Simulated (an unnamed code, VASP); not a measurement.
## Two plane-wave programs on C

```
C
1.0
     2.27402   -2.69063    0.00000
     2.27402    2.69063    0.00000
     0.00000    0.00000    3.01840
C
6
Direct
  0.25000 0.25000 0.00000
  0.75000 0.75000 0.00000
  0.60381 0.39619 0.70587
  0.10381 0.89619 0.29413
  0.39619 0.60381 0.29413
  0.89619 0.10381 0.70587
```

Alike in both runs: functional PBE; k mesh 8 × 8 × 10; occupations gaussian, width 0.02 eV; no spin polarisation.

The unnamed code relaxed the structure, and its values are those at the end. VASP's run is a single point on that final structure, the one shown.

```csv
,VASP,unnamed code
version,VASP 6.6.1,unnamed code
potentials or method,"VASP PAW PBE potentials, release 64 (C)","scalar-relativistic, plane waves, PAW"
plane-wave cutoff (eV),520,420
valence electrons in the cell,24,24
```

|  | VASP | unnamed code | unnamed code less VASP |
| --- | --- | --- | --- |
| gap on the k mesh at the Fermi level (eV) | 1.15 | 1.16 | +0.009 |
| least direct gap on the mesh (eV) | 3.48 | 3.49 | +0.012 |
| pressure (GPa) | 0.5 | 0.0 | -0.54 |
| rms of the force components (eV/Å) | 0.015 | 0.001 | -0.0135 |

With one functional, cell and mesh, what is left measures potentials, basis and numerics.

Time and hardware:

- unnamed code: 22 s of wall time on 1 thread of an Arm Neoverse V1, started by `dft run input.yaml --threads 1 --pin off --max-ram 2560MiB --backend cpu --events-out ev --progress --plain --runs-dir out`.

Each time is that of a single run on a host shared with other jobs, which can slow it. The unnamed code's time covers its whole relaxation, of 4 steps. The unnamed code was a development build.
